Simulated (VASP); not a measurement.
# Si3H2C2 in VASP: notebook, part 3 of 3

VASP 6.6.1. Earlier steps stand in the parts before.

## 7. Single point, LDA

INCAR reads:

```
SYSTEM = Si3H2C2
ALGO = Normal
DIPOL = 0.5 0.5 0.342
EDIFF = 1E-6
ENCUT = 520
GGA = CA
IDIPOL = 3
ISIF = 2
ISMEAR = 0
LASPH = .True.
LCHARG = .False.
LDIPOL = .True.
LREAL = Auto
LWAVE = .False.
NBANDS = 64
NELM = 80
PREC = Accurate
SIGMA = 0.05
```

KPOINTS reads:

```
k-points
0
Gamma
  4 4 1
  0 0 0
```

POSCAR reads:

```
Si3H2C2
1.0
    6.1223116280      0.0000000000      0.0000000000
    0.0000000000      6.1223116280      0.0000000000
    0.0000000000      0.0000000000     18.0336064671
Si C H
12 8 8
Direct
    0.2500000000      0.2500000000      0.2691906584
    0.2500000000      0.7500000000      0.2691906584
    0.7500000000      0.2500000000      0.2691906584
    0.7500000000      0.7500000000      0.2691906584
    0.4948134109      0.4999968889      0.3974884267
    0.4948134109      0.0000031111      0.3974884267
    0.0051871751      0.4999969236      0.3974884766
    0.0051871751      0.0000030764      0.3974884766
    0.7500002325      0.7500000000      0.5131027718
    0.7500002981      0.2500000000      0.5131107692
    0.2499998201      0.7500000000      0.5453273249
    0.2499995243      0.2500000000      0.5453273249
    0.7500000000      0.5000000000      0.3292053881
    0.7500000000      0.0000000000      0.3292053881
    0.2500000000      0.5000000000      0.3292053881
    0.2500000000      0.0000000000      0.3292053881
    0.0087430235      0.7500000000      0.4571862793
    0.0087314596      0.2500000000      0.4571841902
    0.4912576355      0.7500000000      0.4571864142
    0.4912691599      0.2500000000      0.4571843757
    0.1018236707      0.2500000000      0.2043633518
    0.3981348503      0.2500000000      0.2043580857
    0.3981348503      0.7500000000      0.2043580857
    0.1018236707      0.7500000000      0.2043633518
    0.6018651497      0.2500000000      0.2043580857
    0.8981763293      0.2500000000      0.2043633518
    0.8981763293      0.7500000000      0.2043633518
    0.6018651497      0.7500000000      0.2043580857
```

Potentials or basis: VASP PAW LDA potentials, release 64 (Si, C, H).

Command:

```
cat potpaw_LDA.64/Si/POTCAR potpaw_LDA.64/C/POTCAR potpaw_LDA.64/H/POTCAR > POTCAR
mpirun -np 1 vasp_std > vasp.out
```

OUTCAR:

```text
SYSTEM = Si3H2C2
   EDIFF = 1E-6
   ENCUT = 520
   GGA = CA
   ISIF = 2
   ISMEAR = 0
   LASPH = .True.
   LREAL = Auto
   NELM = 80
   PREC = Accurate

 ion  position               nearest neighbor table
   1  0.250  0.250  0.269-  22 1.48  21 1.48  15 1.87  16 1.87   2 3.06   3 3.06   2 3.06   3 3.06

   2  0.250  0.750  0.269-  23 1.48  24 1.48  15 1.87  16 1.87   1 3.06   4 3.06   1 3.06   4 3.06

   3  0.750  0.250  0.269-  25 1.48  26 1.48  13 1.87  14 1.87   1 3.06   4 3.06   4 3.06   1 3.06

   4  0.750  0.750  0.269-  28 1.48  27 1.48  13 1.87  14 1.87   2 3.06   3 3.06   3 3.06   2 3.06

   5  0.495  0.500  0.397-  20 1.87  19 1.87  15 1.94  13 1.99   7 3.00   9 3.02  10 3.02   6 3.06
                             6 3.06   7 3.12
   6  0.495  0.000  0.397-  20 1.87  19 1.87  16 1.94  14 1.99   8 3.00   9 3.02  10 3.02   5 3.06
                             5 3.06   8 3.12
   7  0.005  0.500  0.397-  18 1.87  17 1.87  15 1.94  13 1.99   5 3.00   9 3.02  10 3.02   8 3.06
                             8 3.06   5 3.12
   8  0.005  0.000  0.397-  18 1.87  17 1.87  16 1.94  14 1.99   6 3.00   9 3.02  10 3.02   7 3.06
                             7 3.06   6 3.12
   9  0.750  0.750  0.513-  19 1.88  17 1.88   7 3.02   8 3.02   5 3.02   6 3.02  10 3.06  10 3.06
[... 787 lines left out ...]

------------------------ aborting loop because EDIFF is reached ----------------------------------------

 vacuum level on the upper side and lower side of the slab       (xc-potential included)         0.783        -1.185

  FORCE on cell =-STRESS in cart. coord.  units (eV):
  Direction    XX          YY          ZZ          XY          YZ          ZX
  --------------------------------------------------------------------------------------
  -------------------------------------------------------------------------------------
  Total       29.7141929    -20.0896207    -29.7706175      0.0000000      0.0000000      0.0000765
  in kB       70.4305483    -47.6177497    -70.5642896      0.0000000      0.0000000      0.0001813
  external PRESSURE =     -15.9171637 kB  Pullay stress =       0.0000000 kB

 VOLUME and BASIS-vectors are now :
 -----------------------------------------------------------------------------
  energy-cutoff  :      520.00
  volume of cell :      675.95
      direct lattice vectors                 reciprocal lattice vectors
     6.122311628  0.000000000  0.000000000     0.163336998  0.000000000  0.000000000
     0.000000000  6.122311628  0.000000000     0.000000000  0.163336998  0.000000000
     0.000000000  0.000000000 18.033606467     0.000000000  0.000000000  0.055452025

 POSITION                                       TOTAL-FORCE (eV/Angst)
 -----------------------------------------------------------------------------------
      1.53058      1.53058      4.85448         0.000910      0.000000      1.549460
      1.53058      4.59173      4.85448         0.000911      0.000000      1.549469
      4.59173      1.53058      4.85448        -0.000922      0.000000      1.484679
      4.59173      4.59173      4.85448        -0.000923      0.000000      1.484631
      3.02940      3.06114      7.16815        -0.003207      0.000445     -0.005837
      3.02940      0.00002      7.16815        -0.003207     -0.000445     -0.005837
[... 20 lines left out ...]
      5.49892      4.59173      3.68541        -0.032288      0.000000      0.016198
      3.68481      4.59173      3.68531         0.030718      0.000000      0.015599
 -----------------------------------------------------------------------------------
    total drift:                                0.000010     -0.000000     -0.087776

  FREE ENERGIE OF THE ION-ELECTRON SYSTEM (eV)
  ---------------------------------------------------
  free  energy   TOTEN  =      -168.0132021337 eV

  energy  without entropy=     -168.0054393524  energy(sigma->0) =     -168.00932074

 vacuum level on the upper side and lower side of the slab         5.742         3.717
```

OSZICAR:

```text
N       E                     dE             d eps       ncg     rms          rms(c)
DAV:   1     0.471326342527E+03    0.47133E+03   -0.33057E+04  1152   0.108E+03
DAV:   2    -0.106685910230E+03   -0.57801E+03   -0.54691E+03  1544   0.220E+02
DAV:   3    -0.183129469827E+03   -0.76444E+02   -0.75128E+02  1456   0.777E+01
[... 21 lines left out ...]
DAV:  25    -0.168013173790E+03   -0.14970E-04   -0.12696E-06  1040   0.359E-03    0.368E-03
DAV:  26    -0.168013185416E+03   -0.11626E-04   -0.18289E-06  1024   0.349E-03    0.193E-03
DAV:  27    -0.168013199574E+03   -0.14158E-04   -0.34375E-06  1056   0.412E-03    0.242E-03
DAV:  28    -0.168013200882E+03   -0.13074E-05   -0.26492E-07  1080   0.169E-03    0.164E-03
DAV:  29    -0.168013201941E+03   -0.10598E-05   -0.16089E-07  1008   0.112E-03    0.750E-04
DAV:  30    -0.168013202134E+03   -0.19235E-06   -0.53618E-08   976   0.719E-04
   1 F= -.16801320E+03 E0= -.16800932E+03  d E =-.776278E-02
```

Run time: 26 min. Hardware: 1 thread of Intel Xeon 6975P-C (Granite Rapids), shared host; peak memory 0.64 GiB.

What came out:

```
Free energy            : -168.0132 eV
Largest force          : 2.939 eV/Å
Band gap on the k mesh : zero (bands 44 and 45 overlap by 1.84 eV)
```

Forces on the atoms (eV/Å):
```
Si   0.001  0.000  1.549
Si   0.001  0.000  1.549
Si  -0.001  0.000  1.485
Si  -0.001  0.000  1.485
Si  -0.003  0.000 -0.006
Si  -0.003  0.000 -0.006
Si   0.003  0.000 -0.006
Si   0.003  0.000 -0.006
Si   0.000  0.000  0.032
Si   0.000  0.000  0.031
Si   0.000  0.000 -2.939
Si   0.000  0.000 -2.939
C    0.000  0.000  0.171
C    0.000  0.000  0.171
C    0.000  0.000 -0.396
C    0.000  0.000 -0.396
C    0.009  0.000  0.011
C    0.009  0.000  0.014
C   -0.009  0.000  0.011
C   -0.009  0.000  0.014
H    0.019  0.000  0.027
H   -0.017  0.000  0.026
H   -0.017  0.000  0.026
H    0.019  0.000  0.027
H    0.031  0.000  0.016
H   -0.032  0.000  0.016
H   -0.032  0.000  0.016
H    0.031  0.000  0.016
```

## 8. Summary

```csv
cell,gap on the mesh (eV),largest force (eV/Å)
"as given, atomic positions A",none,1.25
"as given, atomic positions B",none,1.62
"as given, atomic positions C",none,1.29
"as given, atomic positions D",none,2.88
"as given, atomic positions E",none,3.94
"as given, atomic positions F",none,2.94
```

Alike in all rows: task single point; level LDA; potentials or basis VASP PAW LDA potentials, release 64 (Si, C, H); no spin polarisation; k mesh 4 × 4 × 1; cutoff (eV) 520; smearing gaussian 0.05 eV.

Total energies depend on the potentials used, so only differences within one code and one set of settings carry meaning.
